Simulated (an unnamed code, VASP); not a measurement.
# Two plane-wave programs on Si2As

Contents of INCAR:

```
SYSTEM = Si2As
  PREC = Accurate
  ENCUT = 520
  EDIFF = 1E-7
  ISMEAR = 0
  SIGMA = 0.1
  LREAL = .FALSE.
  LASPH = .TRUE.
  NELM = 80
  ALGO = Normal
  ISIF = 2
  LWAVE = .FALSE.
  LCHARG = .FALSE.
  GGA = PE
  NBANDS = 22
```

The input KPOINTS:

```
Automatic mesh
0
G
  4 4 6
  0 0 0
```

The input POSCAR:

```
Si2As
1.0
    4.6309391301      0.0000000000      0.0000000000
    0.0000000000      5.6520254703      0.0000000000
    0.0000000000      0.0000000000      3.5283742677
Si As
4 2
Direct
    0.2004000000      0.3787000000      0.0000000000
    0.7996000000      0.6213000000      0.0000000000
    0.7004000000      0.1213000000      0.5000000000
    0.2996000000      0.8787000000      0.5000000000
    0.0000000000      0.0000000000      0.0000000000
    0.5000000000      0.5000000000      0.5000000000
```

Input for the unnamed code:

```yaml
crystal:
  lattice:
    - [4.6309391301, 0.0, 0.0]
    - [0.0, 5.6520254703, 0.0]
    - [0.0, 0.0, 3.5283742677]
  atoms:
    - { symbol: Si, position: [0.2004, 0.3787, 0.0] }
    - { symbol: Si, position: [0.7996, 0.6213, 0.0] }
    - { symbol: Si, position: [0.7004, 0.1213, 0.5] }
    - { symbol: Si, position: [0.2996, 0.8787, 0.5] }
    - { symbol: As, position: [0.0, 0.0, 0.0] }
    - { symbol: As, position: [0.5, 0.5, 0.5] }
basis:
  ecutwfc: 420
kpoints:
  mp_grid: { grid: [4, 4, 6] }
hamiltonian:
  xc: pbe
scf:
  occupations: { method: gaussian, width: 0.1 }
  lower_state_search: "off"
output:
  forces: true
  stress: true
  eigenvalues: true
```

Alike in both runs: task single point; functional PBE; k mesh 4 × 4 × 6; occupations gaussian, width 0.1 eV; no spin polarisation.

|  | VASP | unnamed code |
| --- | --- | --- |
| version | VASP 6.6.1 | unnamed code |
| potentials or method | VASP PAW PBE potentials, release 64 (Si, As) | scalar-relativistic, plane waves, PAW |
| plane-wave cutoff (eV) | 520 | 420 |
| valence electrons in the cell | 26 | 46 |

|  | VASP | unnamed code | unnamed code less VASP |
| --- | --- | --- | --- |
| gap on the k mesh at the Fermi level (eV) | none | none | - |
| rms of the force components (eV/Å) | 0.448 | 0.432 | -0.0160 |

Atom by atom the forces differ by 0.017 eV/Å (rms over components). A gap of «none» marks a metal or a gap that the smearing closes. VASP's potentials hold 26 valence electrons a cell and the unnamed code's 46, so a difference there can come from the potentials and not from the codes.

Cost of the runs:

- unnamed code: 8.4 s of wall time on 1 thread of an Arm Neoverse V1, started by `dft run input.yaml --threads 1 --pin off --max-ram 2560MiB --backend cpu --events-out ev --progress --plain --runs-dir out`.

Each run was timed once on a host shared with other jobs, which can slow it. A time includes anything else that the run computed. The unnamed code was a development build. These times show the scale of the cost.
